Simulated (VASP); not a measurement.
# AlB5Sb6 (P-4m2) in VASP: notebook

Runs on AlB5Sb6. Level: PBE. Tasks: single point, relaxation of cell and atoms.

Everything below comes from runs of VASP 6.6.1. Logs are shortened: lines on timing, memory, paths and dates and some standing lists are left out, and cuts for length are marked.

## 1. The cell of the first run

It takes space group P-4m2 (No. 115, tetragonal). The conventional cell has a = 3.811 Å, b = 3.811 Å, c = 16.168 Å, α = 90.00°, β = 90.00°, γ = 90.00°. Within 3.1 Å of Al (site symmetry -4m2) lie 4 Sb at 2.33 Å. B (site symmetry 2mm) has 4 Sb at 2.33 Å within 3.1 Å. B (site symmetry -4m2) has 4 Sb at 2.33 Å within 3.1 Å. B (site symmetry 2mm) has 4 Sb at 2.33 Å within 3.1 Å. Sb (site symmetry 2mm) has 4 B at 2.33 Å within 3.1 Å. Within 3.1 Å of Sb (site symmetry 2mm) lie 4 B at 2.33 Å. Sb (site symmetry 2mm) has 2 Al at 2.33 Å and 2 B at 2.33 Å within 3.1 Å.

## 2. Single point, PBE

File INCAR:

```
SYSTEM = AlB5Sb6
PREC     = Accurate       ! precision mode
ENCUT    = 500            ! plane-wave cutoff, eV
EDIFF    = 1E-6           ! SCF threshold, eV
ISMEAR   = 0              ! smearing method
SIGMA    = 0.1            ! smearing width, eV
LREAL    = .False.        ! projectors in reciprocal space
LASPH    = .True.         ! aspherical terms in the spheres
NELM     = 120            ! most SCF steps
ALGO     = Normal         ! electronic algorithm
ISIF     = 2              ! what is computed and relaxed
LWAVE    = .False.        ! write WAVECAR
LCHARG   = .True.         ! write CHGCAR
GGA      = PE             ! functional
LELF     = .True.         ! ELF
LVHAR    = .True.       
NBANDS   = 36             ! bands
GGA_COMPAT= .False.
```

File KPOINTS:

```
regular mesh
0
Gamma
  4 4 1
  0 0 0
```

File POSCAR:

```
AlB5Sb6
1.0
    3.8107480600      0.0000000000      0.0000000000
    0.0000000000      3.8107480600      0.0000000000
    0.0000000000      0.0000000000     16.1676347900
Al B Sb
1 5 6
Direct
    0.0000000000      0.0000000000      0.5000000000
    0.0000000000      0.0000000000      0.8333333300
    0.5000000000      0.5000000000      0.0000000000
    0.0000000000      0.0000000000      0.1666666700
    0.5000000000      0.5000000000      0.3333333300
    0.5000000000      0.5000000000      0.6666666700
    0.5000000000      0.0000000000      0.7500000000
    0.0000000000      0.5000000000      0.9166666700
    0.5000000000      0.0000000000      0.0833333300
    0.0000000000      0.5000000000      0.2500000000
    0.5000000000      0.0000000000      0.4166666700
    0.0000000000      0.5000000000      0.5833333300
```

Potentials or basis: VASP PAW PBE potentials, release 64 (Al, B, Sb).

Launch:

```bash
$ cat potpaw_PBE.64/Al/POTCAR potpaw_PBE.64/B/POTCAR potpaw_PBE.64/Sb/POTCAR > POTCAR
$ mpirun -np 1 vasp_std > vasp.out
```

OUTCAR:

```text
SYSTEM = AlB5Sb6
   PREC = Accurate
   ENCUT = 500
   EDIFF = 1E-6
   ISMEAR = 0
   LREAL = .False.
   LASPH = .True.
   NELM = 120
   ISIF = 2
   GGA = PE

 ion  position               nearest neighbor table
   1  0.000  0.000  0.500-  11 2.33  12 2.33  12 2.33  11 2.33
   2  0.000  0.000  0.833-   7 2.33   7 2.33   8 2.33   8 2.33
   3  0.500  0.500  0.000-   8 2.33   9 2.33   9 2.33   8 2.33
   4  0.000  0.000  0.167-  10 2.33  10 2.33   9 2.33   9 2.33
   5  0.500  0.500  0.333-  10 2.33  10 2.33  11 2.33  11 2.33
   6  0.500  0.500  0.667-   7 2.33   7 2.33  12 2.33  12 2.33
   7  0.500  0.000  0.750-   2 2.33   6 2.33   6 2.33   2 2.33
   8  0.000  0.500  0.917-   3 2.33   3 2.33   2 2.33   2 2.33
   9  0.500  0.000  0.083-   3 2.33   3 2.33   4 2.33   4 2.33
  10  0.000  0.500  0.250-   4 2.33   5 2.33   4 2.33   5 2.33
  11  0.500  0.000  0.417-   1 2.33   1 2.33   5 2.33   5 2.33
  12  0.000  0.500  0.583-   1 2.33   1 2.33   6 2.33   6 2.33

  LATTYP: Found a simple tetragonal cell.
 ALAT       =     3.8107480600
 C/A-ratio  =     4.2426406930

  Lattice vectors:

 A1 = (   3.8107480600,   0.0000000000,   0.0000000000)
 A2 = (   0.0000000000,   3.8107480600,   0.0000000000)
 A3 = (   0.0000000000,   0.0000000000,  16.1676347900)

Analysis of symmetry for initial positions (statically):
=====================================================================
 Subroutine PRICEL returns:
 Original cell was already a primitive cell.

 Routine SETGRP: Setting up the symmetry group for a
 simple tetragonal supercell.

 Subroutine GETGRP returns: Found  8 space group operations
 (whereof  8 operations were pure point group operations)
 out of a pool of 16 trial point group operations.

The static configuration has the point symmetry D_2d.

Analysis of symmetry for dynamics (positions and initial velocities):
=====================================================================
 Subroutine PRICEL returns:
 Original cell was already a primitive cell.

 Routine SETGRP: Setting up the symmetry group for a
 simple tetragonal supercell.

 Subroutine GETGRP returns: Found  8 space group operations
 (whereof  8 operations were pure point group operations)
 out of a pool of 16 trial point group operations.

The dynamic configuration has the point symmetry D_2d.

 Subroutine INISYM returns: Found  8 space group operations
 (whereof  8 operations are pure point group operations),
 and found     1 'primitive' translations

----------------------------------------------------------------------------------------

                                     Primitive cell

  volume of cell :     234.7832

  direct lattice vectors                    reciprocal lattice vectors
     3.810748060  0.000000000  0.000000000     0.262415669  0.000000000  0.000000000
     0.000000000  3.810748060  0.000000000     0.000000000  0.262415669  0.000000000
     0.000000000  0.000000000 16.167634790     0.000000000  0.000000000  0.061851966

  length of vectors
     3.810748060  3.810748060 16.167634790     0.262415669  0.262415669  0.061851966

  position of ions in fractional coordinates (direct lattice)
     0.000000000  0.000000000  0.500000000
     0.000000000  0.000000000  0.833333330
     0.500000000  0.500000000  0.000000000
     0.000000000  0.000000000  0.166666670
     0.500000000  0.500000000  0.333333330
     0.500000000  0.500000000  0.666666670
     0.500000000  0.000000000  0.750000000
     0.000000000  0.500000000  0.916666670
     0.500000000  0.000000000  0.083333330
     0.000000000  0.500000000  0.250000000
     0.500000000  0.000000000  0.416666670
     0.000000000  0.500000000  0.583333330

  ion indices of the primitive-cell ions
   primitive index   ion index
                 1           1
                 2           2
                 3           3
                 4           4
                 5           5
                 6           6
                 7           7
                 8           8
                 9           9
                10          10
[... 58 lines left out ...]
      4      -4.0495      2.00000
      5      -3.9862      2.00000
      6      -2.3684      2.00000
[... 28 lines left out ...]
     35       9.7422      0.00000
     36       9.8144      0.00000

 k-point     2 :       0.2500    0.0000    0.0000
  band No.  band energies     occupation
      1      -5.4776      2.00000
      2      -4.9748      2.00000
      3      -4.8725      2.00000
      4      -3.6755      2.00000
      5      -3.5917      2.00000
      6      -2.4514      2.00000
[... 28 lines left out ...]
     35      11.0387      0.00000
     36      11.2820      0.00000

 k-point     3 :       0.5000    0.0000    0.0000
  band No.  band energies     occupation
      1      -4.0117      2.00000
      2      -3.9829      2.00000
      3      -3.6864      2.00000
      4      -3.6792      2.00000
      5      -3.5899      2.00000
      6      -3.5806      2.00000
[... 28 lines left out ...]
     35      11.1754      0.00000
     36      11.2974      0.00000

 k-point     4 :       0.2500    0.2500    0.0000
  band No.  band energies     occupation
      1      -4.9174      2.00000
      2      -4.4395      2.00000
      3      -4.3478      2.00000
      4      -3.2794      2.00000
      5      -3.1754      2.00000
      6      -2.2568      2.00000
[... 28 lines left out ...]
     35      11.5637      0.00000
     36      11.7529      0.00000

 k-point     5 :       0.5000    0.2500    0.0000
  band No.  band energies     occupation
      1      -3.4984      2.00000
      2      -3.4614      2.00000
      3      -3.1662      2.00000
      4      -3.1598      2.00000
      5      -3.0751      2.00000
      6      -3.0671      2.00000
[... 28 lines left out ...]
     35      11.8254      0.00000
     36      11.9423      0.00000

 k-point     6 :       0.5000    0.5000    0.0000
  band No.  band energies     occupation
      1      -2.6115      2.00000
      2      -2.6115      2.00000
      3      -2.2088      2.00000
      4      -2.2088      2.00000
      5      -2.1607      2.00000
      6      -2.1607      2.00000
[... 28 lines left out ...]
     35      10.5138      0.00000
     36      10.5138      0.00000

------------------------ aborting loop because EDIFF is reached ----------------------------------------

  FORCE on cell =-STRESS in cart. coord.  units (eV):
  Direction    XX          YY          ZZ          XY          YZ          ZX
  --------------------------------------------------------------------------------------
  -------------------------------------------------------------------------------------
  Total        8.5959065      8.5959065      5.7319040      0.0000000     -0.0000000      0.0000000
  in kB       58.6590874     58.6590874     39.1149275      0.0000000     -0.0000000      0.0000000
  external PRESSURE =      52.1443675 kB  Pullay stress =       0.0000000 kB

 VOLUME and BASIS-vectors are now :
 -----------------------------------------------------------------------------
  energy-cutoff  :      500.00
  volume of cell :      234.78
      direct lattice vectors                 reciprocal lattice vectors
     3.810748060  0.000000000  0.000000000     0.262415669  0.000000000  0.000000000
     0.000000000  3.810748060  0.000000000     0.000000000  0.262415669  0.000000000
     0.000000000  0.000000000 16.167634790     0.000000000  0.000000000  0.061851966

 POSITION                                       TOTAL-FORCE (eV/Angst)
 -----------------------------------------------------------------------------------
      0.00000      0.00000      8.08382         0.000000      0.000000      0.000000
      0.00000      0.00000     13.47303         0.000000      0.000000     -0.014739
      1.90537      1.90537      0.00000         0.000000      0.000000      0.000000
      0.00000      0.00000      2.69461         0.000000      0.000000      0.014739
      1.90537      1.90537      5.38921         0.000000      0.000000     -0.344723
      1.90537      1.90537     10.77842         0.000000     -0.000000      0.344723
      1.90537      0.00000     12.12573        -0.000000      0.000000      0.029683
      0.00000      1.90537     14.82033         0.000000      0.000000     -0.002548
      1.90537      0.00000      1.34730        -0.000000      0.000000      0.002548
      0.00000      1.90537      4.04191         0.000000      0.000000     -0.029683
      1.90537      0.00000      6.73651        -0.000000      0.000000     -4.653406
      0.00000      1.90537      9.43112         0.000000      0.000000      4.653406
 -----------------------------------------------------------------------------------
    total drift:                               -0.000000      0.000000      0.000000

  FREE ENERGIE OF THE ION-ELECTRON SYSTEM (eV)
  ---------------------------------------------------
  free  energy   TOTEN  =       -55.4409518201 eV

  energy  without entropy=      -55.4402560722  energy(sigma->0) =      -55.44060395
```

It took 85 s on 1 thread of Intel Xeon (Emerald Rapids), shared host; peak memory 0.3 GiB.

Results:

```yaml
Free_energy: -55.4410 eV
Pressure: 5.2 GPa
Largest_force: 4.653 eV/Å
Band_gap_on_the_k_mesh: 0.33 eV (least direct gap 0.61 eV)
```

Forces in eV/Å, atoms in the order of the input:
```
Al   0.000  0.000  0.000
B    0.000  0.000 -0.015
B    0.000  0.000  0.000
B    0.000  0.000  0.015
B    0.000  0.000 -0.345
B    0.000  0.000  0.345
Sb   0.000  0.000  0.030
Sb   0.000  0.000 -0.003
Sb   0.000  0.000  0.003
Sb   0.000  0.000 -0.030
Sb   0.000  0.000 -4.653
Sb   0.000  0.000  4.653
```

Stress tensor (GPa, compression positive):
```
5.87 0.00 0.00
0.00 5.87 0.00
0.00 0.00 3.91
```

Caveat: the cell stands under pressure; semilocal functionals underestimate gaps, and a narrow one can read as zero; spin-orbit coupling is left out, which moves the levels of the heavy elements; forces of over 1 eV/Å act on the atoms, so gaps and moduli don't describe the material at rest. A k mesh can miss the band edges.

## 3. Single point, PBE

This run uses another cell than the first one, of 20.08 Å³/atom.

File INCAR:

```
PREC = Accurate
ENCUT = 500
EDIFF = 1E-6
ISMEAR = 0
SIGMA = 0.1
LREAL = F
LASPH = T
NELM = 120
ALGO = Normal
ISIF = 2
LWAVE = F
LCHARG = T
GGA = PE
LELF = T
LVHAR = T
NBANDS = 36
GGA_COMPAT = F
```

File KPOINTS:

```
regular mesh
0
Gamma
  4 4 1
```

File POSCAR:

```
AlB5Sb6
1.0
    3.8373397375      0.0000000000      0.0000000000
    0.0000000000      3.8373397375      0.0000000000
    0.0000000000      0.0000000000     16.3615396187
Al B Sb
1 5 6
Direct
    0.0000000000      0.0000000000      0.5000000000
    0.0000000000      0.0000000000      0.8429787324
    0.5000000000      0.5000000000      0.0000000000
    0.0000000000      0.0000000000      0.1570212676
    0.5000000000      0.5000000000      0.3139081485
    0.5000000000      0.5000000000      0.6860918515
    0.5000000000      0.0000000000      0.7644821828
    0.0000000000      0.5000000000      0.9215471263
    0.5000000000      0.0000000000      0.0784528737
    0.0000000000      0.5000000000      0.2355178172
    0.5000000000      0.0000000000      0.3927556940
    0.0000000000      0.5000000000      0.6072443060
```

Potentials or basis: VASP PAW PBE potentials, release 64 (Al, B, Sb).

Launch:

```bash
$ cat potpaw_PBE.64/Al/POTCAR potpaw_PBE.64/B/POTCAR potpaw_PBE.64/Sb/POTCAR > POTCAR
$ mpirun -np 1 vasp_std > vasp.out
```

It took 84 s on 1 thread of Intel Xeon (Emerald Rapids), shared host; peak memory 0.3 GiB.

It converged, with:

```yaml
Free_energy: -57.3035 eV
Pressure: 0.4 GPa
Largest_force: 0.006 eV/Å
Band_gap_on_the_k_mesh: 0.10 eV
```

Forces in eV/Å, atoms in the order of the input:
```
Al   0.000  0.000  0.000
B    0.000  0.000 -0.001
B    0.000  0.000  0.000
B    0.000  0.000  0.001
B    0.000  0.000 -0.004
B    0.000  0.000  0.004
Sb   0.000  0.000  0.005
Sb   0.000  0.000  0.002
Sb   0.000  0.000 -0.002
Sb   0.000  0.000 -0.005
Sb   0.000  0.000 -0.006
Sb   0.000  0.000  0.006
```

Levels at points of the mesh, in eV from the valence-band top:
```csv
k point,band 21,band 22,band 23,band 24,band 25,band 26,band 27,band 28
"(0.00, 0.00, 0.00)",-1.32,-0.38,0.00,0.00,0.10,0.28,0.51,0.73
"(0.50, 0.00, 0.00)",-2.26,-2.23,-2.20,-0.40,0.97,1.36,1.41,1.53
"(0.50, 0.50, 0.00)",-3.78,-3.67,-3.67,-3.48,0.35,0.49,0.77,0.77
```

Caveat: semilocal functionals underestimate gaps, and a narrow one can read as zero; spin-orbit coupling is left out, which moves the levels of the heavy elements. A k mesh can miss the band edges.

## 4. Relaxation of cell and atoms, PBE

File INCAR:

```
SYSTEM = AlB5Sb6
ALGO = Normal
EDIFF = 1E-7
EDIFFG = -0.04
ENCUT = 500
GGA = PE
GGA_COMPAT = .FALSE.
IBRION = 2
ISIF = 3
ISMEAR = 0
LASPH = .TRUE.
LCHARG = .FALSE.
LREAL = .FALSE.
LWAVE = .FALSE.
NELM = 120
NELMIN = 4
NSW = 90
PREC = Accurate
SIGMA = 0.1
```

File KPOINTS:

```
k-points
0
G
  4 4 1
  0 0 0
```

File POSCAR:

```
AlB5Sb6
1.0
    3.8107480600      0.0000000000      0.0000000000
    0.0000000000      3.8107480600      0.0000000000
    0.0000000000      0.0000000000     16.1676347900
Al B Sb
1 5 6
Direct
    0.0000000000      0.0000000000      0.5000000000
    0.0000000000      0.0000000000      0.8333333300
    0.5000000000      0.5000000000      0.0000000000
    0.0000000000      0.0000000000      0.1666666700
    0.5000000000      0.5000000000      0.3333333300
    0.5000000000      0.5000000000      0.6666666700
    0.5000000000      0.0000000000      0.7500000000
    0.0000000000      0.5000000000      0.9166666700
    0.5000000000      0.0000000000      0.0833333300
    0.0000000000      0.5000000000      0.2500000000
    0.5000000000      0.0000000000      0.4166666700
    0.0000000000      0.5000000000      0.5833333300
```

Launch:

```bash
$ cat potpaw_PBE.64/Al/POTCAR potpaw_PBE.64/B/POTCAR potpaw_PBE.64/Sb/POTCAR > POTCAR
$ mpirun -np 1 vasp_std > vasp.out
```

It took 11 min on 1 thread of Intel Xeon (Emerald Rapids), shared host; peak memory 0.32 GiB.

The run converged. Its results:

```yaml
Free_energy: -57.3037 eV
Relaxed_volume: 20.17 Å³/atom
Relaxed_cell: a = 3.841 Å, b = 3.841 Å, c = 16.413 Å, α = 90.00°, β = 90.00°, γ = 90.00°
Space_group_after_relaxing_to_0.1_Å: P-4m2 (No. 115)
Energy_gained_by_relaxing: 155.2 meV/atom
Ionic_steps: 15
Pressure_after_relaxing: 0.0 GPa
Largest_force_after_relaxing: 0.030 eV/Å
Band_gap_on_the_k_mesh: 0.13 eV
```

Forces on the atoms (eV/Å):
```
Al   0.000  0.000  0.000
B    0.000  0.000  0.030
B    0.000  0.000  0.000
B    0.000  0.000 -0.030
B    0.000  0.000 -0.015
B    0.000  0.000  0.015
Sb   0.000  0.000  0.010
Sb   0.000  0.000  0.004
Sb   0.000  0.000 -0.004
Sb   0.000  0.000 -0.010
Sb   0.000  0.000  0.000
Sb   0.000  0.000  0.000
```

Stress tensor (GPa, compression positive):
```
 0.03  0.00  0.00
 0.00  0.03  0.00
 0.00  0.00 -0.12
```

Step by step:
```
step  energy change (eV)  largest force (eV/Å)  pressure (GPa)  volume (Å³)
   1              0.0000                4.6533            5.21       234.78
   2             -1.0992                1.2646           -3.80       257.08
   3             -1.1318                1.1359           -2.74       253.53
   4             -1.4297                1.0771           -0.22       244.40
   5             -1.4811                1.0196            1.63       238.91
   6             -1.6759                0.5409            0.74       240.72
   7             -1.7263                0.6370            0.14       242.15
   8             -1.7948                0.4311           -0.36       243.36
   9             -1.8302                0.3374           -1.01       245.13
  10             -1.8544                0.1429            0.65       240.29
  11             -1.8566                0.1618            0.26       241.35
  12             -1.8608                0.0818           -0.06       242.23
  13             -1.8608                0.0747           -0.04       242.19
  14             -1.8622                0.0420           -0.03       242.13
  15             -1.8627                0.0299           -0.02       242.08
```

Final structure:
```
CELL_PARAMETERS angstrom
3.84050 0.00000 0.00000
0.00000 3.84050 0.00000
0.00000 0.00000 16.41281
ATOMIC_POSITIONS crystal
Al 0.00000 0.00000 0.50000
B 0.00000 0.00000 0.84256
B 0.50000 0.50000 0.00000
B 0.00000 0.00000 0.15744
B 0.50000 0.50000 0.31422
B 0.50000 0.50000 0.68578
Sb 0.50000 0.00000 0.76413
Sb 0.00000 0.50000 0.92136
Sb 0.50000 0.00000 0.07864
Sb 0.00000 0.50000 0.23587
Sb 0.50000 0.00000 0.39294
Sb 0.00000 0.50000 0.60706
```

Levels at points of the mesh, in eV from the valence-band top:
| k point | band 20 | band 21 | band 22 | band 23 | band 24 | band 25 | band 26 | band 27 | band 28 | band 29 |
| --- | --- | --- | --- | --- | --- | --- | --- | --- | --- | --- |
| (0.00, 0.00, 0.00) | -1.32 | -1.32 | -0.40 | 0.00 | 0.00 | 0.13 | 0.29 | 0.51 | 0.75 | 1.13 |
| (0.50, 0.00, 0.00) | -2.29 | -2.25 | -2.22 | -2.19 | -0.39 | 0.96 | 1.34 | 1.39 | 1.51 | 1.90 |
| (0.50, 0.50, 0.00) | -4.21 | -3.78 | -3.66 | -3.66 | -3.47 | 0.35 | 0.48 | 0.77 | 0.77 | 2.18 |

Caveat: semilocal functionals underestimate gaps, and a narrow one can read as zero; spin-orbit coupling is left out, which moves the levels of the heavy elements. A k mesh can miss the band edges.

## 5. The runs side by side

```tsv
task	cell	gap on the mesh (eV)	pressure (GPa)	largest force (eV/Å)
single point	a = 3.811, b = 3.811, c = 16.168 Å, 12 atoms, atomic positions A	0.33	5.2	4.65
single point	a = 3.837, b = 3.837, c = 16.362 Å, 12 atoms, atomic positions B	0.10	0.4	0.01
relaxation of cell and atoms	relaxed from a = 3.811, b = 3.811, c = 16.168 Å, 12 atoms, atomic positions A	0.13	0.0	0.03
```

Alike in all rows: level PBE; potentials or basis VASP PAW PBE potentials, release 64 (Al, B, Sb); no spin polarisation; k mesh 4 × 4 × 1; cutoff (eV) 500; smearing gaussian 0.1 eV.

Caveats: semilocal functionals underestimate gaps, and a narrow one can read as zero; spin-orbit coupling is left out, which moves the levels of the heavy elements; the cell stands under pressure (at least some runs); forces of over 1 eV/Å act on the atoms, so gaps and moduli don't describe the material at rest (at least some runs).

Absolute energies hang on the potentials; compare differences alone.
